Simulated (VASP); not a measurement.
# SiC (F-43m) in VASP: notebook, part 2 of 2

VASP 6.6.1. The steps go on from the part before.

### Step 4. Relaxation of cell and atoms, r2SCAN, target pressure 125 GPa, at which the enthalpy is minimised

POSCAR

```
SiC
1.0
    0.0000000000      1.9653808205      1.9653808205
    1.9653808205      0.0000000000      1.9653808205
    1.9653808205      1.9653808205      0.0000000000
Si C
1 1
Direct
    0.0000000000      0.0000000000      0.0000000000
    0.2500000000      0.2500000000      0.2500000000
```

INCAR.step1

```
SYSTEM = SiC
PREC = Accurate
ENCUT = 660
ISMEAR = 0
SIGMA = 0.02
LREAL = .FALSE.
LASPH = .TRUE.
NELM = 120
GGA = PE
ALGO = Normal
EDIFF = 1E-5
LWAVE = .TRUE.
LCHARG = .FALSE.
GGA_COMPAT = .FALSE.
IBRION = 2
ISIF = 3
EDIFFG = -0.005
NELMIN = 4
NSW = 100
```

INCAR.step2

```
SYSTEM = SiC
PREC = Accurate
ENCUT = 660
EDIFF = 1E-7
ISMEAR = 0
SIGMA = 0.02
LREAL = .FALSE.
LASPH = .TRUE.
NELM = 120
ALGO = Normal
ISIF = 3
LWAVE = .FALSE.
LCHARG = .FALSE.
METAGGA = R2SCAN
LMIXTAU = .TRUE.
IBRION = 2
NSW = 100
EDIFFG = -0.002
PSTRESS = 1250.0
ISTART = 1
GGA_COMPAT = .FALSE.
NELMIN = 4
```

KPOINTS

```
regular mesh
0
G
  12 12 12
  0 0 0
```

Potentials or basis: VASP PAW PBE potentials, release 64 (Si, C).

Started as:

```
> cat potpaw_PBE.64/Si/POTCAR potpaw_PBE.64/C/POTCAR > POTCAR
> cp INCAR.step1 INCAR
> mpirun -np 1 vasp_std > vasp.out
> cp INCAR.step2 INCAR
> mpirun -np 1 vasp_std > vasp.out
```

OUTCAR:

```text
SYSTEM = SiC
   PREC = Accurate
   ENCUT = 660
   EDIFF = 1E-7
   ISMEAR = 0
   LREAL = .FALSE.
   LASPH = .TRUE.
   NELM = 120
   ISIF = 3
   METAGGA = R2SCAN
   IBRION = 2
   NSW = 100
   EDIFFG = -0.002
   PSTRESS = 1250.0
   ISTART = 1
   NELMIN = 4

 ion  position               nearest neighbor table
   1  0.000  0.000  0.000-   2 1.70   2 1.70   2 1.70   2 1.70
   2  0.250  0.250  0.250-   1 1.70   1 1.70   1 1.70   1 1.70

  LATTYP: Found a face centered cubic cell.
 ALAT       =     3.9307616410

  Lattice vectors:

 A1 = (   0.0000000000,   1.9653808205,   1.9653808205)
 A2 = (   1.9653808205,   0.0000000000,   1.9653808205)
 A3 = (   1.9653808205,   1.9653808205,   0.0000000000)

Analysis of symmetry for initial positions (statically):
[... 263 lines left out ...]
 cond. band min:      13.3063422215   @ k =   0.5000   0.5000   0.0000
 fundamental gap:      1.4650872719
 Fermi energy:        11.9511467861

 k-point     1 :       0.0000    0.0000    0.0000
  band No.  band energies     occupation
      1      -7.0168      2.00000
      2      11.8413      2.00000
      3      11.8413      2.00000
      4      11.8413      2.00000
      5      22.4108      0.00000
      6      22.4108      0.00000
      7      22.4108      0.00000
      8      22.7414      0.00000
[... 243 lines left out ...]
 k-point    24 :      -0.4167    0.1667    0.0000
  band No.  band energies     occupation
      1      -1.6850      2.00000
      2       1.8946      2.00000
      3       8.2754      2.00000
      4      10.1149      2.00000
      5      18.5678      0.00000
      6      22.8406      0.00000
      7      23.1460      0.00000
      8      27.4286      0.00000

 [... further k-points ...]

------------------------ aborting loop because EDIFF is reached ----------------------------------------

  FORCE on cell =-STRESS in cart. coord.  units (eV):
  Direction    XX          YY          ZZ          XY          YZ          ZX
  --------------------------------------------------------------------------------------
  -------------------------------------------------------------------------------------
  Total       11.8311450     11.8311450     11.8311450      0.0000000     -0.0000000     -0.0000000
  in kB     1250.3977498   1250.3977498   1250.3977498      0.0000000     -0.0000000     -0.0000000
  external PRESSURE =       0.3977498 kB  Pullay stress =    1250.0000000 kB
[... 21 lines left out ...]
  energy  without entropy=      -17.6479551261  energy(sigma->0) =      -17.64795513

  enthalpy is  TOTEN    =        -5.8205735799 eV   P V=       11.8273815462

 reached required accuracy - stopping structural energy minimisation
```

OSZICAR.step1:

```text
N       E                     dE             d eps       ncg     rms          rms(c)
DAV:   1     0.808895219479E+01    0.80890E+01   -0.52724E+03  1256   0.107E+03
DAV:   2    -0.158698497546E+02   -0.23959E+02   -0.22049E+02  1584   0.125E+02
DAV:   3    -0.161930191705E+02   -0.32317E+00   -0.32317E+00  1456   0.172E+01
DAV:   4    -0.161935245979E+02   -0.50543E-03   -0.50543E-03  1760   0.752E-01
[... 34 lines left out ...]
DAV:   1    -0.150584565533E+02   -0.13682E-02   -0.19675E-02  1200   0.122E+00    0.154E-01
DAV:   2    -0.150581255301E+02    0.33102E-03   -0.86753E-04  1424   0.194E-01    0.756E-02
DAV:   3    -0.150580580789E+02    0.67451E-04   -0.11008E-04  1392   0.742E-02    0.200E-02
DAV:   4    -0.150580474895E+02    0.10589E-04   -0.16479E-05   840   0.252E-02    0.832E-03
DAV:   5    -0.150580478593E+02   -0.36978E-06   -0.71908E-07   616   0.796E-03
   5 F= -.15058048E+02 E0= -.15058048E+02  d E =-.177974E+01
```

Run time: 2 min. Hardware: 1 thread of Intel Xeon 8481C, shared host; peak memory 0.15 GiB.

Results:

* Free energy: -17.6480 eV
* Relaxed volume: 7.58 Å³/atom
* Relaxed cell: a = 2.778 Å, b = 2.778 Å, c = 2.778 Å, α = 60.00°, β = 60.00°, γ = 60.00°
* Space group after relaxing (to 0.1 Å): F-43m (No. 216)
* Energy change on relaxing (the run minimises the enthalpy): +9.2 meV/atom
* Ionic steps: 3
* Pressure after relaxing: 125.0 GPa
* Band gap on the k mesh: 1.47 eV (least direct gap 5.38 eV)

The path:
```tsv
step	energy change (eV)	largest force (eV/Å)	pressure (GPa)	volume (Å³)
1	0.0000	0.0000	124.05	15.18
2	0.0777	0.0000	128.20	15.08
3	0.0185	0.0000	125.04	15.16
```

Final structure:
```cif
data_structure
_symmetry_space_group_name_H-M 'P 1'
_symmetry_Int_Tables_number 1
_cell_length_a 2.7780
_cell_length_b 2.7780
_cell_length_c 2.7780
_cell_angle_alpha 60.000
_cell_angle_beta 60.000
_cell_angle_gamma 60.000
_cell_volume 15.16
loop_
_atom_site_label
_atom_site_type_symbol
_atom_site_fract_x
_atom_site_fract_y
_atom_site_fract_z
_atom_site_occupancy
Si1 Si 0.00000 0.00000 0.00000 1
C1 C 0.25000 0.25000 0.25000 1
```

Levels at points of the mesh, in eV from the valence-band top:
```
           k point  band 1  band 2  band 3  band 4  band 5  band 6  band 7  band 8
(0.00, 0.00, 0.00)  -18.86    0.00    0.00    0.00   10.57   10.57   10.57   10.90
(0.50, 0.00, 0.00)  -13.92  -10.71   -1.13   -1.13    9.25    9.25    9.26   12.92
(0.50, 0.50, 0.00)  -12.10   -9.21   -3.91   -3.91    1.46    6.25   19.28   19.28
```

Caveat: the cell is relaxed towards a set pressure, so the run minimises the enthalpy, not the energy; the PAW data sets were made with another functional, which shifts forces and pressure a little. r2SCAN opens gaps a little over a GGA but as a rule still falls short of measured ones.

### Step 5. Relaxation of cell and atoms, r2SCAN, target pressure 125 GPa, at which the enthalpy is minimised

This run uses another cell than the first one, of 10.35 Å³/atom.

POSCAR

```
SiC
1.0
    0.0000000000      2.1790000000      2.1790000000
    2.1790000000      0.0000000000      2.1790000000
    2.1790000000      2.1790000000      0.0000000000
Si C
1 1
Direct
    0.0000000000      0.0000000000      0.0000000000
    0.2500000000      0.2500000000      0.2500000000
```

INCAR.step1

```
SYSTEM = SiC
ALGO = Normal ; EDIFF = 1E-5
EDIFFG = -0.005 ; ENCUT = 660
GGA = PE ; GGA_COMPAT = .False.
IBRION = 2 ; ISIF = 3
ISMEAR = 0 ; LASPH = .True.
LCHARG = .False. ; LREAL = .False.
LWAVE = .True. ; NELM = 120
NELMIN = 4 ; NSW = 100
PREC = Accurate ; SIGMA = 0.02
```

INCAR.step2

```
SYSTEM = SiC
ALGO = Normal ; EDIFF = 1E-7
EDIFFG = -0.002 ; ENCUT = 660
GGA_COMPAT = .False. ; IBRION = 2
ISIF = 3 ; ISMEAR = 0
ISTART = 1 ; LASPH = .True.
LCHARG = .False. ; LMIXTAU = .True.
LREAL = .False. ; LWAVE = .False.
METAGGA = R2SCAN ; NELM = 120
NELMIN = 4 ; NSW = 100
PREC = Accurate ; PSTRESS = 1250.0
SIGMA = 0.02
```

KPOINTS

```
k-points
0
Gamma
  10 10 10
  0 0 0
```

Potentials or basis: VASP PAW PBE potentials, release 64 (Si, C).

Started as:

```
> cat potpaw_PBE.64/Si/POTCAR potpaw_PBE.64/C/POTCAR > POTCAR
> cp INCAR.step1 INCAR
> mpirun -np 1 vasp_std > vasp.out
> cp INCAR.step2 INCAR
> mpirun -np 1 vasp_std > vasp.out
```

OUTCAR:

```text
SYSTEM = SiC
   EDIFF = 1E-7
   EDIFFG = -0.002
   ENCUT = 660
   IBRION = 2
   ISIF = 3
   ISMEAR = 0
   ISTART = 1
   LASPH = .True.
   LREAL = .False.
   METAGGA = R2SCAN
   NELM = 120
   NELMIN = 4
   NSW = 100
   PREC = Accurate
   PSTRESS = 1250.0

 ion  position               nearest neighbor table
   1  0.000  0.000  0.000-   2 1.89   2 1.89   2 1.89   2 1.89
   2  0.250  0.250  0.250-   1 1.89   1 1.89   1 1.89   1 1.89

  LATTYP: Found a face centered cubic cell.
 ALAT       =     4.3580000000

  Lattice vectors:

 A1 = (   0.0000000000,   2.1790000000,   2.1790000000)
 A2 = (   2.1790000000,   0.0000000000,   2.1790000000)
 A3 = (   2.1790000000,   2.1790000000,   0.0000000000)

Analysis of symmetry for initial positions (statically):
[... 190 lines left out ...]
      5      14.8151      0.00000
      6      15.8315      0.00000
      7      15.8315      0.00000
      8      15.8315      0.00000
[... 362 lines left out ...]
  energy  without entropy=      -18.8896957698  energy(sigma->0) =      -18.88969577

  enthalpy is  TOTEN    =        -5.2426189413 eV   P V=       13.6470768285

[... ionic steps 4 to 17 ...]

--------------------------------------- Ionic step       18  -------------------------------------------

 number of electron       8.0000000 magnetization

------------------------ aborting loop because EDIFF is reached ----------------------------------------
[... 71 lines left out ...]
--------------------------------------- Ionic step       20  -------------------------------------------

 number of electron       8.0000000 magnetization

 Free energy of the ion-electron system (eV)
  ---------------------------------------------------
  ext. energy  EPLUGINS =         0.00000000
  ---------------------------------------------------
  free energy    TOTEN  =       -17.66012908 eV

  energy without entropy =      -17.66012908  energy(sigma->0) =      -17.66012908

 E-fermi :  11.9428     XC(G=0): -13.3881

 val. band max:       11.8345782793   @ k =   0.0000   0.0000   0.0000
 cond. band min:      13.3014173353   @ k =   0.5000   0.5000   0.0000
 fundamental gap:      1.4668390560
 Fermi energy:        11.9427731237

 k-point     1 :       0.0000    0.0000    0.0000
  band No.  band energies     occupation
      1      -7.0182      2.00000
      2      11.8346      2.00000
      3      11.8346      2.00000
      4      11.8346      2.00000
      5      22.4021      0.00000
      6      22.4021      0.00000
      7      22.4021      0.00000
      8      22.7310      0.00000
[... 286 lines left out ...]
  energy  without entropy=      -17.6601290765  energy(sigma->0) =      -17.66012908

  enthalpy is  TOTEN    =        -5.8282999877 eV   P V=       11.8318290889

 reached required accuracy - stopping structural energy minimisation
```

OSZICAR.step1:

```text
N       E                     dE             d eps       ncg     rms          rms(c)
DAV:   1     0.103565622168E+02    0.10357E+02   -0.45980E+03   752   0.101E+03
DAV:   2    -0.164502613694E+02   -0.26807E+02   -0.25547E+02  1112   0.126E+02
DAV:   3    -0.169132915074E+02   -0.46303E+00   -0.46303E+00   832   0.205E+01
DAV:   4    -0.169149663354E+02   -0.16748E-02   -0.16748E-02  1208   0.137E+00
[... 16 lines left out ...]
DAV:   1    -0.150649246912E+02   -0.41698E-02   -0.58802E-02   800   0.212E+00    0.267E-01
DAV:   2    -0.150639190399E+02    0.10057E-02   -0.26214E-03   936   0.337E-01    0.131E-01
DAV:   3    -0.150637116335E+02    0.20741E-03   -0.33448E-04   944   0.130E-01    0.347E-02
DAV:   4    -0.150636771392E+02    0.34494E-04   -0.52133E-05   848   0.442E-02    0.162E-02
DAV:   5    -0.150636773781E+02   -0.23894E-06   -0.13840E-06   416   0.983E-03
   3 F= -.15063677E+02 E0= -.15063677E+02  d E =-.266697E-02
```

Wall time 10 min (1 thread of Intel Xeon 8481C, shared host); peak memory 0.18 GiB.

What came out:

| Property | Result |
| --- | --- |
| Free energy | -17.6601 eV |
| Relaxed volume | 7.58 Å³/atom |
| Relaxed cell | a = 2.778 Å, b = 2.778 Å, c = 2.778 Å, α = 60.00°, β = 60.00°, γ = 60.00° |
| Space group after relaxing (to 0.1 Å) | F-43m (No. 216) |
| Energy change on relaxing (the run minimises the enthalpy) | +835.7 meV/atom |
| Ionic steps | 20 |
| Pressure after relaxing | 125.0 GPa |
| Band gap on the k mesh | 1.47 eV (least direct gap 5.38 eV) |

Step by step:
```
step  energy change (eV)  largest force (eV/Å)  pressure (GPa)  volume (Å³)
   1              0.0000                0.0000           -0.66        20.69
   2             71.9189                0.0000         4527.93         4.66
   3              0.4418                0.0000           51.52        17.49
   4              0.8812                0.0000           80.37        16.41
   5              1.7243                0.0000          127.83        15.10
   6              1.6454                0.0000          123.60        15.20
   7              1.6462                0.0000          123.65        15.20
   8              1.6485                0.0000          123.77        15.19
   9              1.6485                0.0000          123.77        15.19
  10              1.6486                0.0000          123.78        15.19
  11              1.6486                0.0000          123.78        15.19
  12              1.6488                0.0000          123.79        15.19
  13              1.6490                0.0000          123.80        15.19
  14              1.6496                0.0000          123.83        15.19
  15              1.6507                0.0000          123.89        15.19
  16              1.6529                0.0000          124.01        15.19
  17              1.6574                0.0000          124.25        15.18
  18              1.6664                0.0000          124.73        15.17
  19              1.6844                0.0000          125.70        15.15
  20              1.6713                0.0000          125.00        15.17
```

Final structure:
```cif
data_structure
_symmetry_space_group_name_H-M 'P 1'
_symmetry_Int_Tables_number 1
_cell_length_a 2.7784
_cell_length_b 2.7784
_cell_length_c 2.7784
_cell_angle_alpha 60.000
_cell_angle_beta 60.000
_cell_angle_gamma 60.000
_cell_volume 15.17
loop_
_atom_site_label
_atom_site_type_symbol
_atom_site_fract_x
_atom_site_fract_y
_atom_site_fract_z
_atom_site_occupancy
Si1 Si 0.00000 0.00000 0.00000 1
C1 C 0.25000 0.25000 0.25000 1
```

Levels at points of the mesh, in eV from the valence-band top:
| k point | band 1 | band 2 | band 3 | band 4 | band 5 | band 6 | band 7 | band 8 |
| --- | --- | --- | --- | --- | --- | --- | --- | --- |
| (0.00, 0.00, 0.00) | -18.85 | 0.00 | 0.00 | 0.00 | 10.57 | 10.57 | 10.57 | 10.90 |
| (0.50, 0.00, 0.00) | -13.91 | -10.71 | -1.13 | -1.13 | 9.25 | 9.25 | 9.26 | 12.92 |
| (0.50, 0.50, 0.00) | -12.10 | -9.20 | -3.91 | -3.91 | 1.47 | 6.25 | 19.28 | 19.28 |

Caveat: the cell is relaxed towards a set pressure, so the run minimises the enthalpy, not the energy; the volume moved by over 15 % at a fixed basis, so the end points are rough; the PAW data sets were made with another functional, which shifts forces and pressure a little. A k mesh can miss the band edges.

### Step 6. The runs side by side

| task | cell | k mesh | gap on the mesh (eV) | pressure (GPa) |
| --- | --- | --- | --- | --- |
| single point | a = 2.779 Å, angles 60.0°, 2 atoms | 16 × 16 × 16 | 1.46 | 124.1 |
| single point | a = 2.638 Å, angles 60.0°, 2 atoms | 16 × 16 × 16 | 1.27 | 248.5 |
| relaxation of cell and atoms | relaxed to 125 GPa from a = 2.779 Å, angles 60.0°, 2 atoms | 12 × 12 × 12 | 1.47 | 125.0 |
| relaxation of cell and atoms | relaxed to 125 GPa from a = 3.082 Å, angles 60.0°, 2 atoms | 10 × 10 × 10 | 1.47 | 125.0 |

Alike in all rows: level r2SCAN; potentials or basis VASP PAW PBE potentials, release 64 (Si, C); no spin polarisation; cutoff (eV) 660; smearing gaussian 0.02 eV.

Caveats: the PAW data sets were made with another functional, which shifts forces and pressure a little; the cell stands under pressure (at least some runs); the cell is relaxed towards a set pressure, so the run minimises the enthalpy, not the energy (at least some runs); the volume moved by over 15 % at a fixed basis, so the end points are rough (at least some runs).

Absolute energies hang on the potentials; compare differences alone.
